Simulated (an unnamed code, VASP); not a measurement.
This is a calculation of BaTiO3 for VASP 6.6.1.

The input INCAR:

```
  AGGAC = 1.0
  AGGAX = 1.0
  ALDAC = 0.0
  ALDAX = 1.0
  ALGO = Normal
  EDIFF = 1E-6
  EDIFFG = -0.01
  ENCUT = 600
  GGA = B5
  IBRION = 2
  ISIF = 3
  ISMEAR = -1
  LASPH = T
  LCHARG = F
  LREAL = F
  LWAVE = F
  NELM = 60
  NSW = 60
  PREC = Accurate
  SIGMA = 0.05
```

KPOINTS

```
k-points
0
Gamma
  7 7 7
```

POSCAR

```
BaTiO3
1.0
    3.9855000000      0.0000000000      0.0000000000
    0.0000000000      2.8369000000      2.8451500000
    0.0000000000     -2.8369000000      2.8451500000
Ba Ti O
1 1 3
Direct
    0.0000000000      0.0000000000      0.0000000000
    0.5000000000      0.5124000000      0.5124000000
    0.5000000000      0.9918400000      0.5052400000
    0.5000000000      0.5052400000      0.9918400000
    0.0000000000      0.4874000000      0.4874000000
```

Potentials or basis: VASP PAW PBE potentials, release 64 (Ba_sv, Ti_sv, O).

Launch:

```sh
$ cat potpaw_PBE.64/Ba_sv/POTCAR potpaw_PBE.64/Ti_sv/POTCAR potpaw_PBE.64/O/POTCAR > POTCAR
$ mpirun -np 1 vasp_std > vasp.out
```

Translate it to the unnamed code. Potentials there: unnamed-code PAW.

As run (the cutoff follows the program's own potentials):

The input input.yaml:

```yaml
crystal:
  lattice:
    - [3.9855, 0.0, 0.0]
    - [0.0, 2.8369, 2.84515]
    - [0.0, -2.8369, 2.84515]
  atoms:
    - { symbol: Ba, position: [0.0, 0.0, 0.0] }
    - { symbol: Ti, position: [0.5, 0.5124, 0.5124] }
    - { symbol: O, position: [0.5, 0.99184, 0.50524] }
    - { symbol: O, position: [0.5, 0.50524, 0.99184] }
    - { symbol: O, position: [0.0, 0.4874, 0.4874] }
hamiltonian:
  xc: blyp
  pseudopotentials: { kind: paw }
kpoints:
  mp_grid: { grid: [7, 7, 7] }
scf:
  occupations: { method: fermi_dirac, width: 0.05 }
output:
  forces: true
  stress: true
  eigenvalues: true
relax:
  f_tol: 0.01
  max_steps: 40
  cell: { stress_tol: 0.05 }
```

Potentials or basis: unnamed-code PAW.

Run with:

```sh
$ dft run input.yaml --threads 2 --pin off --max-ram 5632MiB --backend cpu --events-out ev --progress --plain --runs-dir out
```

Both were run:

|  | VASP | unnamed code | unnamed code less VASP |
| --- | --- | --- | --- |
| gap on the k mesh at the Fermi level, each at its own relaxed structure (eV) | 2.61 | 2.69 | +0.080 |
| relaxed volume (Å³/atom) | 14.28 | 14.13 | -0.146 |
| relaxed length of the cell vector where the two differ most in proportion (Å) | 4.233 | 4.218 | -0.0151 |

VASP's potentials were made for PBE, not for BLYP.

Neither program's run includes spin-orbit coupling. Noted on the unnamed code's run: odd divisions of the mesh miss points on the zone boundary, where band edges often lie, so the gap on the mesh can be too wide; the plane-wave basis is chosen anew once the cell has moved, so the energies of steps on either side of that aren't comparable.

Time and hardware:

- unnamed code: 115 s of wall time on 2 threads of an Arm Neoverse V1, started by `dft run input.yaml --threads 2 --pin off --max-ram 5632MiB --backend cpu --events-out ev --progress --plain --runs-dir out`.

Each run was timed once on a host shared with other jobs, which can slow it. The unnamed code's time covers its whole relaxation, of 16 steps. The unnamed code was a development build. These times show the scale of the cost.
